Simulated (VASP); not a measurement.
# Te2MoH in VASP: a series of runs

Te2MoH is run at these levels: PBE+D3(BJ); tasks: single point.

Everything below comes from runs of VASP 6.6.1. Logs are shortened: lines on timing, memory, paths and dates and some standing lists are left out, and cuts for length are marked.

### 1 The cell of the first run

The cell holds a slab with vacuum, 4 atoms: a = 3.505 Å, b = 3.505 Å, c = 20.733 Å, α = 90.00°, β = 90.00°, γ = 120.00°.

### 2 Single point, PBE+D3(BJ), collinear spin

Input file INCAR:

```
PREC = Accurate
ENCUT = 400
EDIFF = 1E-6
ISMEAR = 0
SIGMA = 0.05
LREAL = False
LASPH = True
NELM = 200
ALGO = Normal
ISIF = 2
LWAVE = False
LCHARG = False
ISPIN = 2
MAGMOM = 0 0 0 1
LORBIT = 11
LMAXMIX = 4
LDIPOL = True
IDIPOL = 3
DIPOL = 0.5 0.5 0.336
GGA = PE
IVDW = 12
NBANDS = 26
GGA_COMPAT = False
NELMDL = -8
```

Input file KPOINTS:

```
Automatic mesh
0
Gamma
  9 9 1
```

Input file POSCAR:

```
Te2MoH
1.0
    3.5045967039      0.0000000000      0.0000000000
   -1.7522983519      3.0350697756      0.0000000000
    0.0000000000      0.0000000000     20.7332153152
Mo Te H
1 2 1
Direct
    0.0000000000      0.0000000000      0.2805453746
    0.3333333333      0.6666666667      0.3681636060
    0.3333333333      0.6666666667      0.1929271432
    0.5000000000      1.0000000000      0.5032126063
```

Potentials or basis: VASP PAW PBE potentials, release 64 (Mo_sv, Te, H).

Started as:

```console
$ cat potpaw_PBE.64/Mo_sv/POTCAR potpaw_PBE.64/Te/POTCAR potpaw_PBE.64/H/POTCAR > POTCAR
$ mpirun -np 1 vasp_std > vasp.out
```

OUTCAR:

```text
PREC = Accurate
   ENCUT = 400
   EDIFF = 1E-6
   ISMEAR = 0
   LREAL = False
   LASPH = True
   NELM = 200
   ISIF = 2
   ISPIN = 2
   LORBIT = 11
   GGA = PE
   IVDW = 12
   NELMDL = -8
 IVDW          = 12

 ion  position               nearest neighbor table
   1  0.000  0.000  0.281-   2 2.72   3 2.72   2 2.72   3 2.72   2 2.72   3 2.72
   2  0.333  0.667  0.368-   1 2.72   1 2.72   1 2.72   3 3.63
   3  0.333  0.667  0.193-   1 2.72   1 2.72   1 2.72   2 3.63
   4  0.500  0.000  0.503-

  LATTYP: Found a hexagonal cell.
 ALAT       =     3.5045967039
 C/A-ratio  =     5.9160060535

  Lattice vectors:

 A1 = (   3.5045967039,   0.0000000000,   0.0000000000)
 A2 = (  -1.7522983519,   3.0350697756,   0.0000000000)
 A3 = (   0.0000000000,   0.0000000000,  20.7332153152)

Analysis of symmetry for initial positions (statically):
=====================================================================
 Subroutine PRICEL returns:
 Original cell was already a primitive cell.

 Routine SETGRP: Setting up the symmetry group for a
 hexagonal supercell.

 Subroutine GETGRP returns: Found  2 space group operations
 (whereof  2 operations were pure point group operations)
 out of a pool of 24 trial point group operations.

The static configuration has the point symmetry C_1h.

Analysis of symmetry for dynamics (positions and initial velocities):
=====================================================================
 Subroutine PRICEL returns:
 Original cell was already a primitive cell.

 Routine SETGRP: Setting up the symmetry group for a
 hexagonal supercell.

 Subroutine GETGRP returns: Found  2 space group operations
 (whereof  2 operations were pure point group operations)
 out of a pool of 24 trial point group operations.

The dynamic configuration has the point symmetry C_1h.

Analysis of structural, dynamic, and magnetic symmetry:
=====================================================================
 Subroutine PRICEL returns:
 Original cell was already a primitive cell.

 Routine SETGRP: Setting up the symmetry group for a
 hexagonal supercell.

 Subroutine GETGRP returns: Found  2 space group operations
 (whereof  2 operations were pure point group operations)
 out of a pool of 24 trial point group operations.

The overall configuration has the point symmetry C_1h.

 Subroutine INISYM returns: Found  2 space group operations
 (whereof  2 operations are pure point group operations),
[... 132 lines left out ...]
  energy-cutoff  :      400.00
  volume of cell :      220.53
 maximum number of plane-waves:      4024
   NGX = 11   NGY = 11   NGZ = 67

 dipolmoment           0.000000      0.000000     -0.003895 electrons x Angstroem

 number of electron      27.0000007 magnetization       1.0000001

 dipolmoment           0.000000      0.000000      0.029625 electrons x Angstroem

 Free energy of the ion-electron system (eV)
  ---------------------------------------------------
  ext. energy  EPLUGINS =         0.00000000
  ---------------------------------------------------
  free energy    TOTEN  =       -19.13495356 eV

  energy without entropy =      -19.13495356  energy(sigma->0) =      -19.13495356

 E-fermi :  -0.2444     XC(G=0):  -4.4067

 val. band max:       -0.5494940634   @ k =   0.3333   0.3333   0.0000
 cond. band min:       0.5863991728   @ k =  -0.1111   0.3333   0.0000
 fundamental gap:      1.1358932363
 Fermi energy:        -0.2444087797

 spin component 1

 k-point     1 :       0.0000    0.0000    0.0000
  band No.  band energies     occupation
      1     -61.2148      1.00000
      2     -35.3979      1.00000
      3     -35.2524      1.00000
      4     -35.2510      1.00000
      5     -13.2693      1.00000
      6     -12.3387      1.00000
[... 661 lines left out ...]
     24       8.1028      0.00000
     25       8.3923      0.00000

 [... further k-points ...]

 spin component 2

 k-point     1 :       0.0000    0.0000    0.0000
  band No.  band energies     occupation
      1     -61.1891      1.00000
      2     -35.3687      1.00000
      3     -35.2245      1.00000
      4     -35.2234      1.00000
      5     -13.2567      1.00000
      6     -12.3273      1.00000
[... 661 lines left out ...]
     24       8.4365      0.00000
     25       8.8087      0.00000

 [... further k-points ...]

 [bands above 25 left out]

------------------------ aborting loop because EDIFF is reached ----------------------------------------

 vacuum level on the upper side and lower side of the slab       (xc-potential included)         0.206        -0.329

 Edisp (eV)   -1.27457

 E8    (eV) :    -0.6048

  FORCE on cell =-STRESS in cart. coord.  units (eV):
  Direction    XX          YY          ZZ          XY          YZ          ZX
  --------------------------------------------------------------------------------------
  -------------------------------------------------------------------------------------
  Total      -0.19710    -0.14634    -0.38790    -0.00000     0.06594     0.00000
  in kB      -1.43196    -1.06318    -2.81811    -0.00000     0.47909     0.00000
  external pressure =       -1.77 kB  Pullay stress =        0.00 kB

 VOLUME and BASIS-vectors are now :
 -----------------------------------------------------------------------------
  energy-cutoff  :      400.00
  volume of cell :      220.53
      direct lattice vectors                 reciprocal lattice vectors
     3.504596704  0.000000000  0.000000000     0.285339537  0.164740858  0.000000000
    -1.752298352  3.035069776  0.000000000     0.000000000  0.329481717  0.000000000
     0.000000000  0.000000000 20.733215315     0.000000000  0.000000000  0.048231786

 POSITION                                       TOTAL-FORCE (eV/Angst)
 -----------------------------------------------------------------------------------
      0.00000      0.00000      5.81661        -0.000000     -0.014534      0.025261
     -0.00000      2.02338      7.63322         0.000000      0.001717      0.074158
     -0.00000      2.02338      4.00000        -0.000000     -0.000489     -0.015972
      1.75230      0.00000     10.43322         0.000000      0.013305     -0.083447
 -----------------------------------------------------------------------------------
    total drift:                                0.000000      0.000060     -0.000035

  FREE ENERGIE OF THE ION-ELECTRON SYSTEM (eV)
  ---------------------------------------------------
  free  energy   TOTEN  =       -20.4095257505 eV

  energy  without entropy=      -20.4095257505  energy(sigma->0) =      -20.40952575

 vacuum level on the upper side and lower side of the slab         4.863         4.314

 total charge

# of ion       s       p       d       tot
------------------------------------------
    1        2.253   6.148   3.987  12.388
    2        1.387   1.972   0.063   3.422
    3        1.384   1.983   0.062   3.429
    4        0.383   0.000   0.000   0.384
--------------------------------------------------
tot          5.408  10.103   4.111  19.622

 magnetization (x)

# of ion       s       p       d       tot
------------------------------------------
    1        0.002   0.001   0.038   0.042
    2        0.011   0.016   0.001   0.028
    3        0.000  -0.000   0.000  -0.000
    4        0.365   0.000   0.000   0.365
--------------------------------------------------
tot          0.378   0.017   0.039   0.434
```

Run time: 10 min. Hardware: 1 thread of Intel Xeon 8259CL, shared host; peak memory 0.43 GiB.

What came out:

* Free energy: -20.4095 eV
* Largest force: 0.085 eV/Å
* Band gap on the k mesh: 1.14 eV (least direct gap 1.17 eV)
* Net moment: 1.00 μB per cell
* Site moments: Mo +0.04; Te +0.03, -0.00; H +0.36 μB
* Valence electrons inside the program's atomic spheres: Mo 12.39; Te 3.42, 3.43; H 0.38
* Dispersion energy per atom: -0.319 eV

Forces on the atoms (eV/Å):
```
Mo   0.000 -0.015  0.025
Te   0.000  0.002  0.074
Te   0.000  0.000 -0.016
H    0.000  0.013 -0.083
```

Caveat: spin-orbit coupling is left out, which moves the levels of the heavy elements.

### 3 Single point, PBE+D3(BJ), collinear spin

Input file INCAR:

```
SYSTEM = Te2MoH
  PREC = Accurate
  ENCUT = 400
  EDIFF = 1E-6
  ISMEAR = 0
  SIGMA = 0.05
  LREAL = .FALSE.
  LASPH = .TRUE.
  NELM = 200
  ALGO = Normal
  ISIF = 2
  LWAVE = .FALSE.
  LCHARG = .FALSE.
  ISPIN = 2
  MAGMOM = 0 0 0 1
  LORBIT = 11
  LMAXMIX = 4
  LDIPOL = .TRUE.
  IDIPOL = 3
  DIPOL = 0.5 0.5 0.336
  GGA = PE
  IVDW = 12
  NBANDS = 26
  GGA_COMPAT = .FALSE.
  NELMDL = -8
```

Input file KPOINTS:

```
Automatic mesh
0
G
  9 9 1
  0 0 0
```

POSCAR, as its differences from that of step 2:

```diff
@@ -11,2 +11,2 @@
     0.3333333333      0.6666666667      0.1929271432
-    0.5000000000      1.0000000000      0.5032126063
+    0.6666666667      0.8333333333      0.5032126063
```

Potentials or basis: VASP PAW PBE potentials, release 64 (Mo_sv, Te, H).

Started as:

```console
$ cat potpaw_PBE.64/Mo_sv/POTCAR potpaw_PBE.64/Te/POTCAR potpaw_PBE.64/H/POTCAR > POTCAR
$ mpirun -np 1 vasp_std > vasp.out
```

Wall time 13 min (1 thread of Intel Xeon 8259CL, shared host); peak memory 0.43 GiB.

It converged, with:

```
Free energy                                           : -20.4101 eV
Largest force                                         : 0.084 eV/Å
Band gap on the k mesh                                : 1.15 eV (least direct gap 1.17 eV)
Net moment                                            : 1.00 μB per cell
Site moments                                          : Mo +0.04; Te +0.03, -0.00; H +0.37 μB
Valence electrons inside the program's atomic spheres : Mo 12.39; Te 3.42, 3.43; H 0.38
Dispersion energy per atom                            : -0.319 eV
```

Forces on the atoms (eV/Å):
```
Mo  -0.013 -0.007  0.018
Te  -0.001  0.000  0.078
Te   0.001  0.001 -0.014
H    0.012  0.007 -0.083
```

Levels at points of the mesh, in eV from the valence-band top:
Spin up:
| k point | band 11 | band 12 | band 13 | band 14 | band 15 | band 16 | band 17 | band 18 |
| --- | --- | --- | --- | --- | --- | --- | --- | --- |
| (0.00, 0.00, 0.00) | -1.44 | -0.85 | -0.85 | -0.39 | 3.18 | 3.18 | 3.46 | 3.46 |
Spin down:
```csv
k point,band 11,band 12,band 13,band 14,band 15,band 16
"(0.00, 0.00, 0.00)",-0.82,-0.82,-0.67,1.66,3.20,3.20
```

Caveat: spin-orbit coupling is left out, which moves the levels of the heavy elements.
